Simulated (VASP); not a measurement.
**MnSb: single point with PBE**

Crystal: MnSb.

```xyz
2
Lattice="0.0000 2.8087 2.8087 2.8087 0.0000 2.8087 2.8087 2.8087 0.0000" Properties=species:S:1:pos:R:3 pbc="T T T"
Mn    0.0000    0.0000    0.0000
Sb    2.8087    2.8087    2.8087
```

| Quantity | Value |
| --- | --- |
| Program | VASP 6.6.1 |
| Task | single point |
| Functional | PBE |
| Potentials or basis | VASP PAW PBE potentials, release 64 (Mn_pv, Sb) |
| Cutoff | 400 eV |
| k mesh | 7 × 7 × 7 |
| Occupations | fermi-dirac, width 0.0585 eV |
| Spin | collinear spin, ferromagnetic start |
| Starting moments | [-1.23, 0.0] μB |
| Dipole correction | no |
| k mesh for the DOS | 11 × 11 × 11 |
| Occupations for the DOS | tetrahedron |
| Further INCAR settings | ALGO = Normal; EDIFF = 1e-06 |

- Net moment: -3.77 μB per cell
- Site moments: Mn -3.78; Sb +0.11 μB
- Valence electrons inside the program's atomic spheres: Mn 11.44; Sb 2.47

Levels at points of the mesh, in eV from the Fermi level:
Spin up:
```tsv
k point	band 5	band 6	band 7	band 8	band 9	band 10
(0.00, 0.00, 0.00)	0.14	0.14	0.26	0.26	0.26	1.23
```
Spin down:
```tsv
k point	band 9	band 10	band 11	band 12	band 13	band 14
(0.00, 0.00, 0.00)	-2.80	1.26	1.26	1.26	4.76	8.10
```

Wall time 92 s on 1 thread of Intel(R) Xeon(R) Processor (Emerald Rapids), on a shared host, peak memory 0.19 GiB.

Caveat: spin-orbit coupling is left out, which moves the levels of the heavy elements; a cell with one magnetic atom can't hold antiferromagnetic order, which such compounds often take.
